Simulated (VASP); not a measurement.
# HfTe2W2 (P4mm) in VASP: relaxation of cell and atoms with PBE

Aim: the relaxation of cell and atoms of HfTe2W2 with PBE.

Everything below comes from runs of VASP 6.6.1. Logs are shortened: lines on timing, memory, paths and dates and some standing lists are left out, and cuts for length are marked.

## (1) The cell of the first run

Symmetry: P4mm, No. 99, tetragonal system. Conventional cell: a = 4.080 Å, b = 4.080 Å, c = 7.130 Å, α = 90.00°, β = 90.00°, γ = 90.00°. Hf (site symmetry 4mm) has 4 W at 2.89 Å and 4 Te at 3.06 Å within 3.8 Å. Within 3.7 Å of Te (site symmetry 2mm) lie 1 W at 2.80 Å and 4 Te at 2.88 Å and 2 Hf at 3.06 Å. W (site symmetry 2mm) has 1 Te at 2.80 Å and 4 W at 2.88 Å and 2 Hf at 2.89 Å within 3.7 Å.

The cell was generated, and may not be a known phase.

## (2) Relaxation of cell and atoms, PBE

Contents of INCAR:

```
ALGO     = Fast           # electronic algorithm
EDIFF    = 1E-7           # SCF threshold, eV
EDIFFG   = -0.01          # ionic threshold
ENCUT    = 600            # plane-wave cutoff, eV
GGA      = PE             # functional
IBRION   = 2              # ionic algorithm
ISIF     = 3              # what is computed and relaxed
ISMEAR   = 0              # smearing method
LASPH    = True           # aspherical terms in the spheres
LCHARG   = False          # write CHGCAR
LREAL    = False          # projectors in reciprocal space
LWAVE    = False          # write WAVECAR
NELM     = 100            # most SCF steps
NSW      = 100            # ionic steps
PREC     = Accurate       # precision mode
SIGMA    = 0.1            # smearing width, eV
```

Contents of KPOINTS:

```
k-points
0
Gamma
  10 10 6
```

Contents of POSCAR:

```
HfTe2W2
1.0
    4.0798943716      0.0000000000      0.0000000000
    0.0000000000      4.0798943716      0.0000000000
    0.0000000000      0.0000000000      7.1304680704
Hf Te W
1 2 2
Direct
    0.5000000000      0.5000000000      0.7851612289
    0.5000000000      0.0000000000      0.4651766707
    0.0000000000      0.5000000000      0.4651766707
    0.5000000000      0.0000000000      0.0730043849
    0.0000000000      0.5000000000      0.0730043849
```

Potentials or basis: VASP PAW PBE potentials, release 64 (Hf_pv, Te, W_sv).

Launch:

```console
$ cat potpaw_PBE.64/Hf_pv/POTCAR potpaw_PBE.64/Te/POTCAR potpaw_PBE.64/W_sv/POTCAR > POTCAR
$ mpirun -np 1 vasp_std > vasp.out
```

OUTCAR:

```text
EDIFF = 1E-7
   EDIFFG = -0.01
   ENCUT = 600
   GGA = PE
   IBRION = 2
   ISIF = 3
   ISMEAR = 0
   LASPH = True
   LREAL = False
   NELM = 100
   NSW = 100
   PREC = Accurate

 ion  position               nearest neighbor table
   1  0.500  0.500  0.785-   4 2.89   5 2.89   4 2.89   5 2.89   2 3.06   2 3.06   3 3.06   3 3.06

   2  0.500  0.000  0.465-   4 2.80   3 2.88   3 2.88   3 2.88   3 2.88   1 3.06   1 3.06
   3  0.000  0.500  0.465-   5 2.80   2 2.88   2 2.88   2 2.88   2 2.88   1 3.06   1 3.06
   4  0.500  0.000  0.073-   2 2.80   5 2.88   5 2.88   5 2.88   5 2.88   1 2.89   1 2.89
   5  0.000  0.500  0.073-   3 2.80   4 2.88   4 2.88   4 2.88   4 2.88   1 2.89   1 2.89

  LATTYP: Found a simple tetragonal cell.
 ALAT       =     4.0798943716
 C/A-ratio  =     1.7477089897

  Lattice vectors:

 A1 = (   4.0798943716,   0.0000000000,   0.0000000000)
 A2 = (   0.0000000000,   4.0798943716,   0.0000000000)
 A3 = (   0.0000000000,   0.0000000000,   7.1304680704)

Analysis of symmetry for initial positions (statically):
=====================================================================
 Subroutine PRICEL returns:
 Original cell was already a primitive cell.

 Routine SETGRP: Setting up the symmetry group for a
 simple tetragonal supercell.

 Subroutine GETGRP returns: Found  8 space group operations
 (whereof  8 operations were pure point group operations)
 out of a pool of 16 trial point group operations.

The static configuration has the point symmetry C_4v.

Analysis of symmetry for dynamics (positions and initial velocities):
=====================================================================
 Subroutine PRICEL returns:
 Original cell was already a primitive cell.

 Routine SETGRP: Setting up the symmetry group for a
 simple tetragonal supercell.

 Subroutine GETGRP returns: Found  8 space group operations
 (whereof  8 operations were pure point group operations)
 out of a pool of 16 trial point group operations.

The dynamic configuration has the point symmetry C_4v.

 Subroutine INISYM returns: Found  8 space group operations
 (whereof  8 operations are pure point group operations),
 and found     1 'primitive' translations

----------------------------------------------------------------------------------------

                                     Primitive cell

  volume of cell :     118.6905

  direct lattice vectors                    reciprocal lattice vectors
     4.079894372  0.000000000  0.000000000     0.245104385  0.000000000  0.000000000
     0.000000000  4.079894372  0.000000000     0.000000000  0.245104385  0.000000000
     0.000000000  0.000000000  7.130468070     0.000000000  0.000000000  0.140243248

  length of vectors
     4.079894372  4.079894372  7.130468070     0.245104385  0.245104385  0.140243248

  position of ions in fractional coordinates (direct lattice)
     0.500000000  0.500000000  0.785161229
     0.500000000  0.000000000  0.465176671
     0.000000000  0.500000000  0.465176671
     0.500000000  0.000000000  0.073004385
     0.000000000  0.500000000  0.073004385

  ion indices of the primitive-cell ions
   primitive index   ion index
                 1           1
                 2           2
                 3           3
                 4           4
                 5           5

----------------------------------------------------------------------------------------

 KPOINTS: k-points

Automatic generation of k-mesh.
 Grid dimensions read from file:
 generate k-points for:   10   10    6

 Generating k-lattice:

  Cartesian coordinates                     Fractional coordinates (reciprocal lattice)
     0.024510438  0.000000000  0.000000000     0.100000000  0.000000000  0.000000000
     0.000000000  0.024510438  0.000000000     0.000000000  0.100000000  0.000000000
     0.000000000  0.000000000  0.023373875     0.000000000  0.000000000  0.166666667

  Length of vectors
     0.024510438  0.024510438  0.023373875

  Shift w.r.t. Gamma in fractional coordinates (k-lattice)
     0.000000000  0.000000000  0.000000000

 Subroutine IBZKPT returns following result:
 ===========================================

 Found     84 irreducible k-points:

 Following reciprocal coordinates:
            Coordinates               Weight
  0.000000  0.000000  0.000000      1.000000
  0.100000  0.000000  0.000000      4.000000
  0.200000  0.000000  0.000000      4.000000
  0.300000  0.000000  0.000000      4.000000
  0.400000  0.000000  0.000000      4.000000
  0.500000  0.000000  0.000000      2.000000
[... 16 lines left out ...]
  0.100000  0.000000  0.166667      8.000000
  0.200000  0.000000  0.166667      8.000000
 [... further k-points ...]
   k-points           NKPTS =     84   k-points in BZ     NKDIM =     84   number of bands    NBANDS=     30
   number of dos      NEDOS =    301   number of ions     NIONS =      5
   total plane-waves  NPLWV =  77760
   dimension x,y,z NGX =    36 NGY =   36 NGZ =   60
   dimension x,y,z NGXF=    72 NGYF=   72 NGZF=  120
   ions per type =               1   2   2
   NGX,Y,Z   is equivalent  to a cutoff of  14.67, 14.67, 13.99 a.u.
   NGXF,Y,Z  is equivalent  to a cutoff of  29.34, 29.34, 27.98 a.u.
 SYSTEM =  unknown system
   PREC   = accura    normal or accurate (medium, high low for compatibility)
   ISTART =      0    job   : 0-new  1-cont  2-samecut
   ICHARG =      2    charge: 1-file 2-atom 10-const
   ISPIN  =      1    spin polarized calculation?
   LNONCOLLINEAR =      F non collinear calculations
   LSORBIT =      F    spin-orbit coupling
   LASPH  =      T    aspherical Exc in radial PAW
   ENCUT  =  600.0 eV  44.10 Ry    6.64 a.u.   8.15  8.15 14.24*2*pi/ulx,y,z
   NELM   =    100;   NELMIN=  2; NELMDL= -5     # of ELM steps
   EDIFF  = 0.1E-06   stopping-criterion for ELM
   LREAL  =      F    real-space projection
   EDIFFG = -.1E-01   stopping-criterion for IOM
   NSW    =    100    number of steps for IOM
   IBRION =      2    ionic relax: 0-MD 1-quasi-New 2-CG
   NFREE  =      1    steps in history (QN), initial steepest desc. (CG)
   ISIF   =      3    stress and relaxation
   ISYM   =      2    0-nonsym 1-usesym 2-fastsym
   POTIM  = 0.5000    time-step for ionic-motion
   TEBEG  =    0.0;   TEEND  =   0.0 temperature during run
   PSTRESS=    0.0 pullay stress
   NELECT =      50.0000    total number of electrons
   NUPDOWN=      -1.0000    fix difference up-down
   EMIN   =  10.00;   EMAX   =-10.00  energy-range for DOS
   EFERMI =   0.00;   METHOD = LEGACY
   ISMEAR =     0;   SIGMA  =   0.10  broadening in eV -4-tet -1-fermi 0-gaus
   EFERMI_NEDOS =   21; number of points for ismear=-14 and -15
   IALGO  =     68    algorithm
   IMIX   =      4    mixing-type and parameters
     AMIX     =   0.40;   BMIX     =  1.00
     AMIX_MAG =   1.60;   BMIX_MAG =  1.00
  volume/ion in A,a.u.               =      23.74       160.19
  Fermi-wavevector in a.u.,A,eV,Ry     =   1.227231  2.319130 20.491669  1.506095
  Thomas-Fermi vector in A             =   2.362202
   LORBIT       =      0    0 simple, 1 ext, 2 COOP (PROOUT), +10 PAW based schemes
   GGA     = PE    functional components
   LHFCALC =     F    Hartree Fock is set to
   AEXX    =    0.0000 exact exchange contribution
   IVDW    =     0    specifies the selected vdW correction
   LEPSILON=     F    determine dielectric tensor
   LRPA    =     F    only Hartree local field effects (RPA)
 conjugate gradient relaxation of ions
 non-spin polarized calculation
 RMM-DIIS sequential band-by-band and
 Gauss-broadening in eV      SIGMA  =   0.10
  energy-cutoff  :      600.00
  volume of cell :      118.69
 maximum number of plane-waves:      4009
 NGX is ok and might be reduce to    36

--------------------------------------- Ionic step        1  -------------------------------------------

 number of electron      49.9999997 magnetization

 Free energy of the ion-electron system (eV)
  ---------------------------------------------------
  ext. energy  EPLUGINS =         0.00000000
  ---------------------------------------------------
  free energy    TOTEN  =       -37.67309755 eV

  energy without entropy =      -37.65558768  energy(sigma->0) =      -37.66434262

------------------------ aborting loop because EDIFF is reached ----------------------------------------

  FORCE on cell =-STRESS in cart. coord.  units (eV):
  Direction    XX          YY          ZZ          XY          YZ          ZX
  --------------------------------------------------------------------------------------
  -------------------------------------------------------------------------------------
  Total       -0.3573281     -0.3573281      0.3036243      0.0000000      0.0000000      0.0000000
  in kB       -4.8234955     -4.8234955      4.0985589      0.0000000      0.0000000      0.0000000
  external PRESSURE =      -1.8494774 kB  Pullay stress =       0.0000000 kB
[... 219 lines left out ...]
  energy  without entropy=      -37.6663616875  energy(sigma->0) =      -37.67467723

--------------------------------------- Ionic step        7  -------------------------------------------

 number of electron      49.9999999 magnetization

 Free energy of the ion-electron system (eV)
  ---------------------------------------------------
  ext. energy  EPLUGINS =         0.00000000
  ---------------------------------------------------
  free energy    TOTEN  =       -37.68321799 eV

  energy without entropy =      -37.66670952  energy(sigma->0) =      -37.67496376

 E-fermi :   7.8135     XC(G=0): -10.9414

 val. band max:        7.8045918476   @ k =   0.3000   0.3000   0.0000
 cond. band min:       7.8151041910   @ k =   0.5000   0.0000   0.0000
 fundamental gap:      0.0105123434
 Fermi energy:         7.8135278488

 k-point     1 :       0.0000    0.0000    0.0000
  band No.  band energies     occupation
      1     -66.1965      2.00000
      2     -66.1348      2.00000
      3     -30.5407      2.00000
      4     -30.5407      2.00000
      5     -30.4324      2.00000
      6     -30.3138      2.00000
[... 781 lines left out ...]
     29       9.5154      0.00000
     30       9.8592      0.00000

 [... further k-points ...]

------------------------ aborting loop because EDIFF is reached ----------------------------------------

  FORCE on cell =-STRESS in cart. coord.  units (eV):
  Direction    XX          YY          ZZ          XY          YZ          ZX
  --------------------------------------------------------------------------------------
  -------------------------------------------------------------------------------------
  Total        0.0084307      0.0084307      0.0205241      0.0000000      0.0000000      0.0000000
  in kB        0.1134825      0.1134825      0.2762658      0.0000000      0.0000000      0.0000000
  external PRESSURE =       0.1677436 kB  Pullay stress =       0.0000000 kB
[... 20 lines left out ...]
  FREE ENERGIE OF THE ION-ELECTRON SYSTEM (eV)
  ---------------------------------------------------
  free  energy   TOTEN  =       -37.6832179866 eV

  energy  without entropy=      -37.6667095242  energy(sigma->0) =      -37.67496376

 reached required accuracy - stopping structural energy minimisation
```

It took 26 min on 1 thread of Intel Xeon Platinum 8488C (Sapphire Rapids), shared host; peak memory 0.55 GiB.

Results:

```
Free energy                           : -37.6832 eV
Relaxed volume                        : 23.81 Å³/atom
Relaxed cell                          : a = 4.066 Å, b = 4.066 Å, c = 7.198 Å, α = 90.00°, β = 90.00°, γ = 90.00°
Space group after relaxing (to 0.1 Å) : P4mm (No. 99)
Energy gained by relaxing             : 2.0 meV/atom
Ionic steps                           : 7
Pressure after relaxing               : 0.0 GPa
Largest force after relaxing          : 0.009 eV/Å
Band gap on the k mesh                : zero (bands 25 and 26 overlap by 1.90 eV)
```

Forces in eV/Å, atoms in the order of the input:
```
Hf   0.000  0.000 -0.009
Te   0.000  0.000 -0.001
Te   0.000  0.000 -0.001
W    0.000  0.000  0.005
W    0.000  0.000  0.005
```

The path:
```
step  energy change (eV)  largest force (eV/Å)  pressure (GPa)  volume (Å³)
   1              0.0000                0.3593           -0.18       118.69
   2             -0.0068                0.1104            0.54       118.22
   3             -0.0069                0.0668            0.65       118.14
   4             -0.0089                0.0645           -0.36       119.45
   5             -0.0094                0.0615           -0.05       119.04
   6             -0.0099                0.0344           -0.02       119.03
   7             -0.0101                0.0087            0.02       119.03
```

Final structure:
```
Hf Te W
1.0
     4.06641    0.00000    0.00000
     0.00000    4.06641    0.00000
     0.00000    0.00000    7.19822
Hf Te W
1 2 2
Direct
  0.50000 0.50000 0.79003
  0.50000 0.00000 0.46359
  0.00000 0.50000 0.46359
  0.50000 0.00000 0.07216
  0.00000 0.50000 0.07216
```

Caveat: spin-orbit coupling is left out, which moves the levels of the heavy elements.
